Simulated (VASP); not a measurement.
# InAs (R3m) in VASP: a series of runs

The runs below take InAs through single point, with r2SCAN.

Program: VASP 6.6.1. These are calculated values, not measurements. Logs are shortened: lines on timing, memory, paths and dates and some standing lists are left out, and cuts for length are marked.

### Step 1. The cell of the first run

The structure is trigonal, space group R3m (No. 160). Conventional cell: a = 4.190 Å, b = 4.190 Å, c = 10.774 Å, α = 90.00°, β = 90.00°, γ = 120.00°. Within 3.4 Å of In (site symmetry 3m) lie 4 As at 2.60 to 2.63 Å. As (site symmetry 3m) has 4 In at 2.60 to 2.63 Å within 3.4 Å.

### Step 2. Single point, r2SCAN (epitaxial 111 strain -3.0%)

File POSCAR:

```
InAs
1.0
    0.0980939371      3.0610466959      3.0610466959
    3.0610466959      0.0980939371      3.0610466959
    3.0610466959      3.0610466959      0.0980939371
In As
1 1
Direct
    0.0027203211      0.0027203211      0.0027203211
    0.2472796789      0.2472796789      0.2472796789
```

File INCAR.step1:

```
PREC     = Accurate       # precision mode
ENCUT    = 560            # plane-wave cutoff, eV
ISMEAR   = -1             # smearing method
SIGMA    = 0.02           # smearing width, eV
LREAL    = False          # projectors in reciprocal space
LASPH    = True           # aspherical terms in the spheres
NELM     = 120            # most SCF steps
NBANDS   = 21             # bands
GGA      = PE             # functional
ALGO     = Normal         # electronic algorithm
EDIFF    = 1E-5           # SCF threshold, eV
LWAVE    = True           # write WAVECAR
LCHARG   = False          # write CHGCAR
GGA_COMPAT= False
```

File INCAR.step2:

```
PREC     = Accurate       # precision mode
ENCUT    = 560            # plane-wave cutoff, eV
EDIFF    = 1E-6           # SCF threshold, eV
ISMEAR   = -1             # smearing method
SIGMA    = 0.02           # smearing width, eV
LREAL    = False          # projectors in reciprocal space
LASPH    = True           # aspherical terms in the spheres
NELM     = 120            # most SCF steps
ALGO     = Normal         # electronic algorithm
ISIF     = 2              # what is computed and relaxed
LWAVE    = False          # write WAVECAR
LCHARG   = False          # write CHGCAR
METAGGA  = R2SCAN         # meta-GGA
LMIXTAU  = True         
NBANDS   = 21             # bands
ISTART   = 1            
GGA_COMPAT= False
```

File KPOINTS:

```
regular mesh
0
Gamma
  8 8 8
```

Potentials or basis: VASP PAW PBE potentials, release 64 (In_d, As_d).

Launch:

```bash
$ cat potpaw_PBE.64/In_d/POTCAR potpaw_PBE.64/As_d/POTCAR > POTCAR
$ cp INCAR.step1 INCAR
$ mpirun -np 1 vasp_std > vasp.out
$ cp INCAR.step2 INCAR
$ mpirun -np 1 vasp_std > vasp.out
```

OUTCAR:

```text
PREC = Accurate
   ENCUT = 560
   EDIFF = 1E-6
   ISMEAR = -1
   LREAL = False
   LASPH = True
   NELM = 120
   ISIF = 2
   METAGGA = R2SCAN
   ISTART = 1

 ion  position               nearest neighbor table
   1  0.003  0.003  0.003-   2 2.60   2 2.60   2 2.60   2 2.63
   2  0.247  0.247  0.247-   1 2.60   1 2.60   1 2.60   1 2.63

  LATTYP: Found a trigonal (rhomboedric) cell.
 ALAT       =     4.3300850072
 COS(alpha) =     0.5317728317

  Lattice vectors:

 A1 = (   0.0980939371,   3.0610466959,   3.0610466959)
 A2 = (   3.0610466959,   0.0980939371,   3.0610466959)
 A3 = (   3.0610466959,   3.0610466959,   0.0980939371)

Analysis of symmetry for initial positions (statically):
=====================================================================
 Subroutine PRICEL returns:
 Original cell was already a primitive cell.

 Routine SETGRP: Setting up the symmetry group for a
 trigonal (rhombohedral) supercell.

 Subroutine GETGRP returns: Found  6 space group operations
 (whereof  6 operations were pure point group operations)
 out of a pool of 12 trial point group operations.

The static configuration has the point symmetry C_3v.

Analysis of symmetry for dynamics (positions and initial velocities):
=====================================================================
 Subroutine PRICEL returns:
 Original cell was already a primitive cell.

 Routine SETGRP: Setting up the symmetry group for a
 trigonal (rhombohedral) supercell.

 Subroutine GETGRP returns: Found  6 space group operations
 (whereof  6 operations were pure point group operations)
 out of a pool of 12 trial point group operations.

The dynamic configuration has the point symmetry C_3v.

 Subroutine INISYM returns: Found  6 space group operations
 (whereof  6 operations are pure point group operations),
 and found     1 'primitive' translations

----------------------------------------------------------------------------------------

                                     Primitive cell

  volume of cell :      54.6076

  direct lattice vectors                    reciprocal lattice vectors
     0.098093937  3.061046696  3.061046696    -0.171411821  0.166089342  0.166089342
     3.061046696  0.098093937  3.061046696     0.166089342 -0.171411821  0.166089342
     3.061046696  3.061046696  0.098093937     0.166089342  0.166089342 -0.171411821

  length of vectors
     4.330085007  4.330085007  4.330085007     0.290780589  0.290780589  0.290780589

  position of ions in fractional coordinates (direct lattice)
     0.002720321  0.002720321  0.002720321
     0.247279679  0.247279679  0.247279679

  ion indices of the primitive-cell ions
   primitive index   ion index
                 1           1
                 2           2

----------------------------------------------------------------------------------------

 KPOINTS: regular mesh

Automatic generation of k-mesh.
 Grid dimensions read from file:
 generate k-points for:    8    8    8

 Generating k-lattice:

  Cartesian coordinates                     Fractional coordinates (reciprocal lattice)
    -0.021426478  0.020761168  0.020761168     0.125000000  0.000000000  0.000000000
     0.020761168 -0.021426478  0.020761168     0.000000000  0.125000000  0.000000000
     0.020761168  0.020761168 -0.021426478     0.000000000  0.000000000  0.125000000

  Length of vectors
     0.036347574  0.036347574  0.036347574

  Shift w.r.t. Gamma in fractional coordinates (k-lattice)
     0.000000000  0.000000000  0.000000000

 Subroutine IBZKPT returns following result:
 ===========================================

 Found     65 irreducible k-points:

 Following reciprocal coordinates:
            Coordinates               Weight
  0.000000  0.000000  0.000000      1.000000
  0.125000  0.000000 -0.000000      6.000000
  0.250000  0.000000 -0.000000      6.000000
  0.375000  0.000000  0.000000      6.000000
  0.500000  0.000000 -0.000000      3.000000
  0.125000  0.125000 -0.000000      6.000000
[... 16 lines left out ...]
  0.250000  0.125000  0.125000      6.000000
  0.375000  0.125000  0.125000      6.000000
 [... further k-points ...]
   k-points           NKPTS =     65   k-points in BZ     NKDIM =     65   number of bands    NBANDS=     21
   number of dos      NEDOS =    301   number of ions     NIONS =      2
   total plane-waves  NPLWV =  46656
   dimension x,y,z NGX =    36 NGY =   36 NGZ =   36
   dimension x,y,z NGXF=    72 NGYF=   72 NGZF=   72
   ions per type =               1   1
   NGX,Y,Z   is equivalent  to a cutoff of  13.82, 13.82, 13.82 a.u.
   NGXF,Y,Z  is equivalent  to a cutoff of  27.64, 27.64, 27.64 a.u.
 SYSTEM =  unknown system
   PREC   = accura    normal or accurate (medium, high low for compatibility)
   ISTART =      1    job   : 0-new  1-cont  2-samecut
   ICHARG =      0    charge: 1-file 2-atom 10-const
   ISPIN  =      1    spin polarized calculation?
   LNONCOLLINEAR =      F non collinear calculations
   LSORBIT =      F    spin-orbit coupling
   LASPH  =      T    aspherical Exc in radial PAW
   ENCUT  =  560.0 eV  41.16 Ry    6.42 a.u.   8.36  8.36  8.36*2*pi/ulx,y,z
   NELM   =    120;   NELMIN=  2; NELMDL=  0     # of ELM steps
   EDIFF  = 0.1E-05   stopping-criterion for ELM
   LREAL  =      F    real-space projection
   EDIFFG = 0.1E-04   stopping-criterion for IOM
   NSW    =      0    number of steps for IOM
   IBRION =     -1    ionic relax: 0-MD 1-quasi-New 2-CG
   NFREE  =      0    steps in history (QN), initial steepest desc. (CG)
   ISIF   =      2    stress and relaxation
   ISYM   =      2    0-nonsym 1-usesym 2-fastsym
   POTIM  = 0.5000    time-step for ionic-motion
   TEBEG  =    0.0;   TEEND  =   0.0 temperature during run
   PSTRESS=    0.0 pullay stress
   NELECT =      28.0000    total number of electrons
   NUPDOWN=      -1.0000    fix difference up-down
   EMIN   =  10.00;   EMAX   =-10.00  energy-range for DOS
   EFERMI =   0.00;   METHOD = LEGACY
   ISMEAR =    -1;   SIGMA  =   0.02  broadening in eV -4-tet -1-fermi 0-gaus
   EFERMI_NEDOS =   21; number of points for ismear=-14 and -15
   IALGO  =     38    algorithm
   IMIX   =      4    mixing-type and parameters
     AMIX     =   0.40;   BMIX     =  1.00
     AMIX_MAG =   1.60;   BMIX_MAG =  1.00
  volume/ion in A,a.u.               =      27.30       184.26
  Fermi-wavevector in a.u.,A,eV,Ry     =   1.310317  2.476141 23.360277  1.716932
  Thomas-Fermi vector in A             =   2.440856
   LORBIT       =      0    0 simple, 1 ext, 2 COOP (PROOUT), +10 PAW based schemes
   METAGGA = R2SCAN    functional components
   LHFCALC =     F    Hartree Fock is set to
   AEXX    =    0.0000 exact exchange contribution
   IVDW    =     0    specifies the selected vdW correction
   LEPSILON=     F    determine dielectric tensor
   LRPA    =     F    only Hartree local field effects (RPA)
 non-spin polarized calculation
  energy-cutoff  :      560.00
  volume of cell :       54.61
 maximum number of plane-waves:      1662
 NGX is ok and might be reduce to    36
   NGX = 17   NGY = 17   NGZ = 17

 number of electron      28.0000004 magnetization

 Free energy of the ion-electron system (eV)
  ---------------------------------------------------
  ext. energy  EPLUGINS =         0.00000000
  ---------------------------------------------------
  free energy    TOTEN  =       -38.04585345 eV

  energy without entropy =      -38.04582104  energy(sigma->0) =      -38.04583724

 E-fermi :   3.9440     XC(G=0): -10.1618

 val. band max:        3.8696203511   @ k =   0.0000   0.0000   0.0000
 cond. band min:       4.0040563323   @ k =   0.0000   0.0000   0.0000
 fundamental gap:      0.1344359813
 Fermi energy:         3.9440188890

 k-point     1 :       0.0000    0.0000    0.0000
  band No.  band energies     occupation
      1     -31.9578      2.00000
      2     -31.9515      2.00000
      3     -31.9515      2.00000
      4     -31.9375      2.00000
      5     -31.9375      2.00000
      6     -11.1358      2.00000
[... 13 lines left out ...]
     20      14.0150      0.00000
     21      14.0150      0.00000

 k-point     2 :       0.1250    0.0000   -0.0000
  band No.  band energies     occupation
      1     -31.9578      2.00000
      2     -31.9515      2.00000
      3     -31.9515      2.00000
      4     -31.9375      2.00000
      5     -31.9374      2.00000
      6     -11.1611      2.00000
[... 13 lines left out ...]
     20      13.0128      0.00000
     21      13.1741      0.00000

 k-point     3 :       0.2500    0.0000   -0.0000
  band No.  band energies     occupation
      1     -31.9576      2.00000
      2     -31.9515      2.00000
      3     -31.9514      2.00000
      4     -31.9375      2.00000
      5     -31.9372      2.00000
      6     -11.2173      2.00000
[... 13 lines left out ...]
     20      12.6933      0.00000
     21      13.0820      0.00000

 k-point     4 :       0.3750    0.0000    0.0000
  band No.  band energies     occupation
      1     -31.9575      2.00000
      2     -31.9515      2.00000
      3     -31.9514      2.00000
      4     -31.9374      2.00000
      5     -31.9370      2.00000
      6     -11.2681      2.00000
[... 13 lines left out ...]
     20      13.6103      0.00000
     21      14.2810      0.00000

 k-point     5 :       0.5000    0.0000   -0.0000
  band No.  band energies     occupation
      1     -31.9575      2.00000
      2     -31.9515      2.00000
      3     -31.9514      2.00000
      4     -31.9374      2.00000
      5     -31.9369      2.00000
      6     -11.2879      2.00000
[... 13 lines left out ...]
     20      14.6394      0.00000
     21      15.7691      0.00000

 k-point     6 :       0.1250    0.1250   -0.0000
  band No.  band energies     occupation
      1     -31.9578      2.00000
      2     -31.9515      2.00000
      3     -31.9514      2.00000
      4     -31.9375      2.00000
      5     -31.9374      2.00000
      6     -11.1733      2.00000
[... 13 lines left out ...]
     20      13.1595      0.00000
     21      14.1892      0.00000

 k-point     7 :       0.2500    0.1250   -0.0000
  band No.  band energies     occupation
      1     -31.9577      2.00000
      2     -31.9515      2.00000
      3     -31.9513      2.00000
      4     -31.9375      2.00000
      5     -31.9372      2.00000
      6     -11.2172      2.00000
[... 13 lines left out ...]
     20      13.8003      0.00000
     21      14.0594      0.00000
[... 291 lines left out ...]
      1     -31.9575      2.00000
      2     -31.9515      2.00000
      3     -31.9512      2.00000
      4     -31.9373      2.00000
      5     -31.9369      2.00000
      6     -11.3243      2.00000
[... 13 lines left out ...]
     20      14.2928      0.00000
     21      17.2651      0.00000

 k-point    21 :       0.5000    0.5000   -0.0000
  band No.  band energies     occupation
      1     -31.9576      2.00000
      2     -31.9516      2.00000
      3     -31.9510      2.00000
      4     -31.9376      2.00000
      5     -31.9367      2.00000
      6     -11.3437      2.00000
[... 13 lines left out ...]
     20      15.9178      0.00000
     21      16.3112      0.00000

 k-point    22 :       0.1250    0.1250    0.1250
  band No.  band energies     occupation
      1     -31.9578      2.00000
      2     -31.9514      2.00000
      3     -31.9514      2.00000
      4     -31.9375      2.00000
      5     -31.9375      2.00000
      6     -11.1520      2.00000
[... 13 lines left out ...]
     20      13.2138      0.00000
     21      13.2138      0.00000

 k-point    23 :       0.2500    0.1250    0.1250
  band No.  band energies     occupation
      1     -31.9578      2.00000
      2     -31.9514      2.00000
      3     -31.9514      2.00000
      4     -31.9375      2.00000
      5     -31.9374      2.00000
      6     -11.1879      2.00000
[... 13 lines left out ...]
     20      12.8652      0.00000
     21      13.7743      0.00000

 k-point    24 :       0.3750    0.1250    0.1250
  band No.  band energies     occupation
      1     -31.9577      2.00000
      2     -31.9514      2.00000
      3     -31.9514      2.00000
      4     -31.9374      2.00000
      5     -31.9372      2.00000
      6     -11.2407      2.00000
[... 13 lines left out ...]
     20      13.1069      0.00000
     21      14.3126      0.00000

 [... further k-points ...]

------------------------ aborting loop because EDIFF is reached ----------------------------------------

  FORCE on cell =-STRESS in cart. coord.  units (eV):
  Direction    XX          YY          ZZ          XY          YZ          ZX
  --------------------------------------------------------------------------------------
  -------------------------------------------------------------------------------------
  Total        0.9138435      0.9138435      0.9138435     -0.4605906     -0.4605906     -0.4605906
  in kB       26.8120158     26.8120158     26.8120158    -13.5136528    -13.5136528    -13.5136528
  external PRESSURE =      26.8120158 kB  Pullay stress =       0.0000000 kB

 VOLUME and BASIS-vectors are now :
 -----------------------------------------------------------------------------
  energy-cutoff  :      560.00
  volume of cell :       54.61
      direct lattice vectors                 reciprocal lattice vectors
     0.098093937  3.061046696  3.061046696    -0.171411821  0.166089342  0.166089342
     3.061046696  0.098093937  3.061046696     0.166089342 -0.171411821  0.166089342
     3.061046696  3.061046696  0.098093937     0.166089342  0.166089342 -0.171411821

 POSITION                                       TOTAL-FORCE (eV/Angst)
 -----------------------------------------------------------------------------------
      0.01692      0.01692      0.01692         0.000776      0.000776      0.000776
      1.53813      1.53813      1.53813        -0.000776     -0.000776     -0.000776
 -----------------------------------------------------------------------------------
    total drift:                               -0.000352     -0.000352     -0.000352

  FREE ENERGIE OF THE ION-ELECTRON SYSTEM (eV)
  ---------------------------------------------------
  free  energy   TOTEN  =       -38.0458534459 eV

  energy  without entropy=      -38.0458210407  energy(sigma->0) =      -38.04583724
```

Wall time 4.6 min (1 thread of Intel Xeon Platinum 8259CL at 2.50GHz (Skylake/Cascade Lake), shared host); peak memory 0.27 GiB.

What came out:

| Property | Result |
| --- | --- |
| Free energy | -38.0459 eV |
| Pressure | 2.7 GPa |
| Band gap on the k mesh | 0.13 eV |

Caveat: the cell differs from its parent crystal (epitaxial 111 strain -3.0%); semilocal functionals underestimate gaps, and a narrow one can read as zero; the PAW data sets were made with another functional, which shifts forces and pressure a little; spin-orbit coupling is left out, which moves the levels of the heavy elements.

(Part 1 of 2 ends here.)
